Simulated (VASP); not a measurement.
Input of a VASP 6.6.1 run:

Contents of INCAR:

```
PREC = Accurate
ENCUT = 600
EDIFF = 1E-6
ISMEAR = 0
SIGMA = 0.05
LREAL = False
LASPH = True
NELM = 120
ALGO = Normal
ISIF = 2
LWAVE = False
LCHARG = False
GGA = PS
NBANDS = 32
GGA_COMPAT = False
```

File KPOINTS:

```
Automatic mesh
0
Gamma
  6 6 6
```

File POSCAR:

```
VN2
1.0
   -2.1507500000      2.1507500000      2.4913500000
    2.1507500000     -2.1507500000      2.4913500000
    2.1507500000      2.1507500000     -2.4913500000
V N
2 4
Direct
    0.2500000000      0.2500000000      0.0000000000
    0.7500000000      0.7500000000      0.0000000000
    0.1151000000      0.6151000000      0.7302000000
    0.6151000000      0.8849000000      0.5000000000
    0.8849000000      0.3849000000      0.2698000000
    0.3849000000      0.1151000000      0.5000000000
```

Potentials or basis: VASP PAW PBE potentials, release 64 (V_sv, N).

Launch:

```bash
$ cat potpaw_PBE.64/V_sv/POTCAR potpaw_PBE.64/N/POTCAR > POTCAR
$ mpirun -np 1 vasp_std > vasp.out
```

(1) Predict the largest force.

(2) Estimate the band gap on the k mesh.

(3) What does it give for the pressure?

## Answers

(1) 0.414 eV/Å.

(2) zero (bands 23 and 24 overlap by 0.28 eV).

(3) -11.2 GPa.

Caveat: the cell stands under tension; the PAW data sets were made with another functional, which shifts forces and pressure a little; the run has no spin polarisation.

The PBEsol single point behind this (6 atoms in its input) took 42 s of wall time on one MPI rank of Intel Xeon 8481C. The host was shared, so the time is rough.
